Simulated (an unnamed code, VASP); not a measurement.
## SnS2 in VASP and in the unnamed code

```xyz
3
Lattice="3.6390 0.0000 0.0000 -1.8195 3.1515 0.0000 0.0000 0.0000 5.8680" Properties=species:S:1:pos:R:3 pbc="T T T"
Sn    0.0000    0.0000    0.0000
S     0.0000    2.1010    1.4670
S     1.8195    1.0505    4.4010
```

Alike in both runs: task relaxation of cell and atoms; functional PBE; k mesh 6 × 6 × 4; no spin polarisation.

|  | VASP | unnamed code |
| --- | --- | --- |
| version | VASP 6.6.1 | unnamed code |
| potentials or method | VASP PAW PBE potentials, release 64 (Sn_d, S) | plane waves, PAW |
| plane-wave cutoff (eV) | 500 | 420 |
| occupations | gaussian, width 0.01 eV | fixed |
| valence electrons in the cell | 26 | 26 |

The unnamed code gave:

| Property | Result |
| --- | --- |
| relaxed volume (Å³/atom) | 27.48 |
| relaxed cell length with the largest relative difference (Å) | 6.937 |

Question: Estimate VASP's values.

Answer: Relaxed volume (Å³/atom): 26.77; relaxed cell length with the largest relative difference (Å): 6.768.

Noted on VASP's run: the volume moved by over 15 %.

How long it took:

- unnamed code: 17 s of wall time on 1 thread of an Arm Neoverse V2.

Each run was timed once on a host shared with other jobs, which can slow it. The unnamed code's time covers its whole relaxation, of 14 steps. The unnamed code was a development build. These times show the scale of the cost.
